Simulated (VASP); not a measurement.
The system is MnHg.

```
Mn Hg
1.0
     3.28800    0.00000    0.00000
     0.00000    3.28800    0.00000
     0.00000    0.00000    3.31300
Mn Hg
1 1
Direct
  0.50000 0.50000 0.50000
  0.00000 0.00000 0.00000
```

Base run:

```yaml
Program: VASP 6.6.1
Functional: PBE
Potentials_or_basis: VASP PAW PBE potentials, release 64 (Mn_pv, Hg)
Cutoff: 520 eV
k_mesh: 12 × 12 × 12
Occupations: gaussian, width 0.1 eV
Spin: no spin polarisation
```

Its results: band gap on the k mesh zero (an odd number of electrons rules out a gap without spin polarisation); pressure -13.4 GPa.

Task: The run is repeated on the same cell with these changes: functional from PBE to r2SCAN; further incar settings from ALGO = Fast; EDIFF = 1e-06; NBANDS = 20 to ALGO = Normal; EDIFF = 1e-06; NBANDS = 20. What comes out?

Result: Band gap on the k mesh zero (an odd number of electrons rules out a gap without spin polarisation); pressure -17.1 GPa.

Caveats: the cell stands under tension; spin-orbit coupling is left out, which moves the levels of the heavy elements; the run has no spin polarisation; the PAW data sets were made with another functional, which shifts forces and pressure a little (at least some runs).

Wall time of the runs with 2 atoms in the input: PBE single point, 42 s on one MPI rank of Intel Xeon Platinum 8488C (Sapphire Rapids); r2SCAN single point, 2.1 min on one MPI rank of Intel Xeon Platinum 8559C (Emerald Rapids). Launch command: `mpirun -np 1 vasp_std > vasp.out`. This isn't a like-for-like benchmark. The hosts were shared with other jobs.
